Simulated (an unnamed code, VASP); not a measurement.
Two plane-wave programs on Ta

```
Ta
1.0
    -1.66091    1.66091    1.66091
     1.66091   -1.66091    1.66091
     1.66091    1.66091   -1.66091
Ta
1
Cartesian
  0.0000 0.0000 0.0000
```

Alike in both runs: functional PBE; k mesh 20 × 20 × 20; occupations fermi-dirac, width 0.15 eV; no spin polarisation.

The unnamed code relaxed the structure, and its values are those at the end. VASP's run is a single point on that final structure, the one shown.

```csv
,VASP,unnamed code
version,VASP 6.6.1,unnamed code
potentials or method,"VASP PAW PBE potentials, release 64 (Ta_pv)","scalar-relativistic, plane waves, PAW"
plane-wave cutoff (eV),520,420
valence electrons in the cell,11,13
```

```csv
,VASP,unnamed code,unnamed code less VASP
gap on the k mesh at the Fermi level (eV),none,none,-
pressure (GPa),0.1,0.0,-0.10
```

A gap of «none» marks a metal or a gap that the smearing closes. VASP's potentials hold 11 valence electrons a cell and the unnamed code's 13, so a difference there can come from the potentials and not from the codes.

Spin-orbit coupling is off throughout.

How long it took:

- unnamed code: 14 s of wall time on 1 thread of an Arm Neoverse V2, started by `dft run input.yaml --threads 1 --pin off --max-ram 3072MiB --backend cpu --events-out ev --progress --plain --runs-dir out`.

Each time is that of a single run on a host shared with other jobs, which can slow it. The unnamed code's time covers its whole relaxation, of 4 steps. The unnamed code was a development build. These times show the scale of the cost.
